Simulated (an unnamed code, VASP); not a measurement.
**Ce: VASP beside the unnamed code**

INCAR

```
PREC = Accurate ; ENCUT = 500
EDIFF = 1E-6 ; ISMEAR = -1
SIGMA = 0.1 ; LREAL = False
LASPH = True ; NELM = 200
ALGO = Normal ; ISIF = 2
LWAVE = False ; LCHARG = False
GGA = CA ; NBANDS = 12
GGA_COMPAT = False ; LMAXMIX = 6
```

Contents of KPOINTS:

```
Automatic mesh
0
Gamma
  10 10 10
```

Contents of POSCAR:

```
Ce
1.0
    0.0000000000      2.2649297842      2.2649297842
    2.2649297842      0.0000000000      2.2649297842
    2.2649297842      2.2649297842      0.0000000000
Ce
1
Direct
    0.0000000000      0.0000000000      0.0000000000
```

Input for the unnamed code:

```yaml
crystal:
  lattice:
    - [0.0, 2.2649297842, 2.2649297842]
    - [2.2649297842, 0.0, 2.2649297842]
    - [2.2649297842, 2.2649297842, 0.0]
  atoms:
    - { symbol: Ce, position: [0.0, 0.0, 0.0] }
hamiltonian:
  xc: lda
  pseudopotentials:
    kind: paw
    paw:
      Ce: "pseudopotentials/Ce.paw"
basis:
  ecutwfc: 420
  fft_grid_basis: typed
kpoints:
  mp_grid: { grid: [10, 10, 10], shift: [0, 0, 0] }
magnetization:
  spin_polarized: false
scf:
  occupations: { method: fermi_dirac, width: 0.1 }
  lower_state_search: "off"
output:
  stress: true
```

Alike in both runs: task single point; functional LDA; k mesh 10 × 10 × 10; occupations fermi-dirac, width 0.1 eV; no spin polarisation.

|  | VASP | unnamed code |
| --- | --- | --- |
| version | VASP 6.6.1 | unnamed code |
| potentials or method | VASP PAW LDA potentials, release 64 (Ce), cutoff 500 eV | plane waves (420 eV) with PAW, scalar-relativistic |
| valence electrons in the cell | 12 | 12 |

The unnamed code gave:

| Quantity | Value |
| --- | --- |
| pressure (GPa) | -0.1 |

Problem. Which values does VASP return?

Solution. Pressure (GPa): -0.7.

LDA's correlation is that of Perdew and Zunger in VASP and of Perdew and Wang (1992) in the unnamed code.

Spin-orbit coupling is off throughout.

Cost of the runs:

|  | VASP | unnamed code |
| --- | --- | --- |
| wall time | not given | 0.73 s |
| run on | 1 core | 2 threads |
| processor | AMD EPYC 9R45 (Zen 5) | Arm Neoverse V1 |
| launch command | `mpirun -np 1 vasp_std > vasp.out` | `dft run input.yaml --threads 2 --pin off --max-ram 5120MiB --backend cpu --events-out ev --progress --plain --runs-dir out` |

Each run was timed once on a host shared with other jobs, which can slow it. A time includes anything else that the run computed. The unnamed code was a development build. These times show the scale of the cost.
